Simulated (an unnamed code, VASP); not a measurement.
## Two plane-wave programs on CsBr

```
CELL_PARAMETERS angstrom
4.28600 0.00000 0.00000
0.00000 4.28600 0.00000
0.00000 0.00000 4.28600
ATOMIC_POSITIONS crystal
Cs 0.00350 0.99788 0.00227
Br 0.49418 0.50353 0.49622
```

Alike in both runs: task single point; functional PBE; k mesh 3 × 3 × 3; occupations fermi-dirac, width 0.05 eV; no spin polarisation.

|  | VASP | unnamed code |
| --- | --- | --- |
| version | VASP 6.6.1 | unnamed code |
| potentials or method | VASP PAW PBE potentials, release 64 (Cs_sv, Br), cutoff 500 eV | plane waves, PAW |
| valence electrons in the cell | 16 | 16 |

|  | VASP | unnamed code | unnamed code less VASP |
| --- | --- | --- | --- |
| rms of the force components (eV/Å) | 0.027 | 0.027 | -0.0006 |

Atom by atom the forces differ by 0.001 eV/Å (rms over components).

The k mesh is coarse, so the values compare programs but aren't converged. Spin-orbit coupling is off throughout.

How long it took:

|  | VASP | unnamed code |
| --- | --- | --- |
| wall time | not given | 1.3 s |
| run on | 1 core | 1 thread |
| processor | AMD EPYC 7R13 | Arm Neoverse V2 |
| launch command | `mpirun -np 1 vasp_std > vasp.out` | not recorded |

Each run was timed once on a host shared with other jobs, which can slow it. A time includes anything else that the run computed. The unnamed code was a development build.
